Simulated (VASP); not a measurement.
# Ni3Ge (Pm-3m) in VASP: single point with LDA

Aim: the single point of Ni3Ge with LDA.

Everything below comes from runs of VASP 6.6.1. Logs are shortened: lines on timing, memory, paths and dates and some standing lists are left out, and cuts for length are marked.

## Step 1: The cell of the first run

Symmetry: Pm-3m, No. 221, cubic system. The conventional cell has a = 3.530 Å, b = 3.530 Å, c = 3.530 Å, α = 90.00°, β = 90.00°, γ = 90.00°. Within 3.3 Å of Ni (site symmetry 4/mmm) lie 8 Ni at 2.50 Å and 4 Ge at 2.50 Å. Ge (site symmetry m-3m) has 12 Ni at 2.50 Å within 3.3 Å.

## Step 2: Single point, LDA

File POSCAR:

```
Ni3Ge
1.0
    3.5303341067      0.0000000000      0.0000000000
    0.0000000000      3.5303341067      0.0000000000
    0.0000000000      0.0000000000      3.5303341067
Ni Ge
3 1
Direct
    0.5000000000      0.0000000000      0.5000000000
    0.0000000000      0.5000000000      0.5000000000
    0.5000000000      0.5000000000      0.0000000000
    0.0000000000      0.0000000000      0.0000000000
```

File INCAR.step1:

```
SYSTEM = Ni3Ge
PREC = Accurate
ENCUT = 520
EDIFF = 1E-6
ISMEAR = -1
SIGMA = 0.05
LREAL = .False.
LASPH = .True.
NELM = 120
ALGO = Normal
ISIF = 2
LWAVE = .False.
LCHARG = .True.
LMAXMIX = 4
GGA = CA
NBANDS = 30
GGA_COMPAT = .False.
NEDOS = 2001
LORBIT = 11
```

File KPOINTS.step1:

```
Automatic mesh
0
Gamma
  8 8 8
  0 0 0
```

File INCAR.step2:

```
SYSTEM = Ni3Ge
PREC = Accurate
ENCUT = 520
EDIFF = 1E-6
ISMEAR = -5
SIGMA = 0.05
LREAL = .False.
LASPH = .True.
NELM = 120
ALGO = Normal
ISIF = 2
LWAVE = .False.
LCHARG = .False.
LMAXMIX = 4
GGA = CA
LORBIT = 11
NEDOS = 1001
ICHARG = 11
GGA_COMPAT = .False.
```

File KPOINTS.step2:

```
Automatic mesh
0
Gamma
  12 12 12
  0 0 0
```

Potentials or basis: VASP PAW LDA potentials, release 64 (Ni, Ge_d).

On the command line:

```bash
> cat potpaw_LDA.64/Ni/POTCAR potpaw_LDA.64/Ge_d/POTCAR > POTCAR
> cp INCAR.step1 INCAR
> cp KPOINTS.step1 KPOINTS
> mpirun -np 1 vasp_std > vasp.out
> cp INCAR.step2 INCAR
> cp KPOINTS.step2 KPOINTS
> mpirun -np 1 vasp_std > vasp.out
```

OUTCAR:

```text
SYSTEM = Ni3Ge
   PREC = Accurate
   ENCUT = 520
   EDIFF = 1E-6
   ISMEAR = -5
   LREAL = .False.
   LASPH = .True.
   NELM = 120
   ISIF = 2
   GGA = CA
   LORBIT = 11
   ICHARG = 11

 ion  position               nearest neighbor table
   1  0.500  0.000  0.500-   2 2.50   3 2.50   4 2.50   3 2.50   4 2.50   2 2.50   3 2.50   3 2.50
                             2 2.50   4 2.50   4 2.50   2 2.50
   2  0.000  0.500  0.500-   1 2.50   3 2.50   4 2.50   3 2.50   4 2.50   1 2.50   4 2.50   4 2.50
                             1 2.50   3 2.50   3 2.50   1 2.50
   3  0.500  0.500  0.000-   1 2.50   2 2.50   4 2.50   1 2.50   2 2.50   1 2.50   4 2.50   1 2.50
                             2 2.50   4 2.50   2 2.50   4 2.50
   4  0.000  0.000  0.000-   1 2.50   2 2.50   3 2.50   1 2.50   2 2.50   2 2.50   3 2.50   2 2.50
                             1 2.50   3 2.50   1 2.50   3 2.50

  LATTYP: Found a simple cubic cell.
 ALAT       =     3.5303341067

  Lattice vectors:

 A1 = (   3.5303341067,   0.0000000000,   0.0000000000)
 A2 = (   0.0000000000,   3.5303341067,   0.0000000000)
 A3 = (   0.0000000000,   0.0000000000,   3.5303341067)

Analysis of symmetry for initial positions (statically):
=====================================================================
 Subroutine PRICEL returns:
 Original cell was already a primitive cell.

 Routine SETGRP: Setting up the symmetry group for a
 simple cubic supercell.

 Subroutine GETGRP returns: Found 48 space group operations
 (whereof 48 operations were pure point group operations)
 out of a pool of 48 trial point group operations.

The static configuration has the point symmetry O_h .

Analysis of symmetry for dynamics (positions and initial velocities):
=====================================================================
 Subroutine PRICEL returns:
 Original cell was already a primitive cell.

 Routine SETGRP: Setting up the symmetry group for a
 simple cubic supercell.

 Subroutine GETGRP returns: Found 48 space group operations
 (whereof 48 operations were pure point group operations)
 out of a pool of 48 trial point group operations.

The dynamic configuration has the point symmetry O_h .

 Subroutine INISYM returns: Found 48 space group operations
 (whereof 48 operations are pure point group operations),
 and found     1 'primitive' translations

[... 106 lines left out ...]
   ISIF   =      2    stress and relaxation
   ISYM   =      2    0-nonsym 1-usesym 2-fastsym
   POTIM  = 0.5000    time-step for ionic-motion
   TEBEG  =    0.0;   TEEND  =   0.0 temperature during run
   PSTRESS=    0.0 pullay stress
   NELECT =      44.0000    total number of electrons
   NUPDOWN=      -1.0000    fix difference up-down
   EMIN   =  10.00;   EMAX   =-10.00  energy-range for DOS
   EFERMI =   0.00;   METHOD = LEGACY
   ISMEAR =    -5;   SIGMA  =   0.05  broadening in eV -4-tet -1-fermi 0-gaus
   EFERMI_NEDOS =   21; number of points for ismear=-14 and -15
   IALGO  =     38    algorithm
   IMIX   =      4    mixing-type and parameters
     AMIX     =   0.40;   BMIX     =  1.00
     AMIX_MAG =   1.60;   BMIX_MAG =  1.00
  volume/ion in A,a.u.               =      11.00        74.23
  Fermi-wavevector in a.u.,A,eV,Ry     =   1.637105  3.093680 36.465156  2.680113
  Thomas-Fermi vector in A             =   2.728300
   LORBIT       =     11    0 simple, 1 ext, 2 COOP (PROOUT), +10 PAW based schemes
   GGA     = CA    functional components
   LHFCALC =     F    Hartree Fock is set to
   AEXX    =    0.0000 exact exchange contribution
   IVDW    =     0    specifies the selected vdW correction
   LEPSILON=     F    determine dielectric tensor
   LRPA    =     F    only Hartree local field effects (RPA)
 non-spin polarized calculation
 Fermi weights with tetrahedron method with Bloechl corrections
  energy-cutoff  :      520.00
  volume of cell :       44.00
 maximum number of plane-waves:      1213
 NGX is ok and might be reduce to    28

 number of electron      43.9999972 magnetization

 Free energy of the ion-electron system (eV)
  ---------------------------------------------------
  ext. energy  EPLUGINS =         0.00000000
  ---------------------------------------------------
  free energy    TOTEN  =       -26.36316543 eV

  energy without entropy =      -26.36316543  energy(sigma->0) =      -26.36316543

 E-fermi :  10.0353     XC(G=0): -13.8229

 val. band max:       10.0253340249   @ k =   0.0833   0.0833   0.0833
 cond. band min:      10.0444479209   @ k =   0.0833   0.0833   0.0000
 fundamental gap:      0.0191138961
 Fermi energy:        10.0352929486

 k-point     1 :       0.0000    0.0000    0.0000
  band No.  band energies     occupation
      1     -14.6699      2.00000
      2     -14.6699      2.00000
      3     -14.6559      2.00000
      4     -14.6559      2.00000
      5     -14.6559      2.00000
      6      -2.4456      2.00000
[... 685 lines left out ...]
     25      14.6733      0.00000
     26      16.2141      0.00000

 [... further k-points ...]

------------------------ aborting loop because EDIFF is reached ----------------------------------------

  FORCE on cell =-STRESS in cart. coord.  units (eV):
  Direction    XX          YY          ZZ          XY          YZ          ZX
  --------------------------------------------------------------------------------------
  -------------------------------------------------------------------------------------
  Total       -1.8115671     -1.8115671     -1.8115671      0.0000000      0.0000000     -0.0000000
  in kB      -65.9656089    -65.9656089    -65.9656089      0.0000000      0.0000000     -0.0000000
  external PRESSURE =     -65.9656089 kB  Pullay stress =       0.0000000 kB

 VOLUME and BASIS-vectors are now :
 -----------------------------------------------------------------------------
  energy-cutoff  :      520.00
  volume of cell :       44.00
      direct lattice vectors                 reciprocal lattice vectors
     3.530334107  0.000000000  0.000000000     0.283259309  0.000000000  0.000000000
     0.000000000  3.530334107  0.000000000     0.000000000  0.283259309  0.000000000
     0.000000000  0.000000000  3.530334107     0.000000000  0.000000000  0.283259309

 POSITION                                       TOTAL-FORCE (eV/Angst)
 -----------------------------------------------------------------------------------
      1.76517      0.00000      1.76517         0.000000      0.000000      0.000000
      0.00000      1.76517      1.76517         0.000000      0.000000      0.000000
      1.76517      1.76517      0.00000         0.000000      0.000000      0.000000
      0.00000      0.00000      0.00000         0.000000      0.000000      0.000000
 -----------------------------------------------------------------------------------
    total drift:                               -0.000000      0.000000      0.000000

  FREE ENERGIE OF THE ION-ELECTRON SYSTEM (eV)
  ---------------------------------------------------
  free  energy   TOTEN  =       -26.3631654277 eV

  energy  without entropy=      -26.3631654277  energy(sigma->0) =      -26.36316543

 total charge

# of ion       s       p       d       tot
------------------------------------------
    1        0.476   0.540   8.447   9.464
    2        0.476   0.540   8.447   9.464
    3        0.476   0.540   8.447   9.464
    4        1.101   1.241  10.142  12.484
--------------------------------------------------
tot          2.529   2.862  35.484  40.875
```

Wall time 1.9 min (1 thread of Intel Xeon (Emerald Rapids), shared host); peak memory 0.21 GiB.

Results:

* Valence electrons inside the program's atomic spheres: Ni 9.46; Ge 12.48
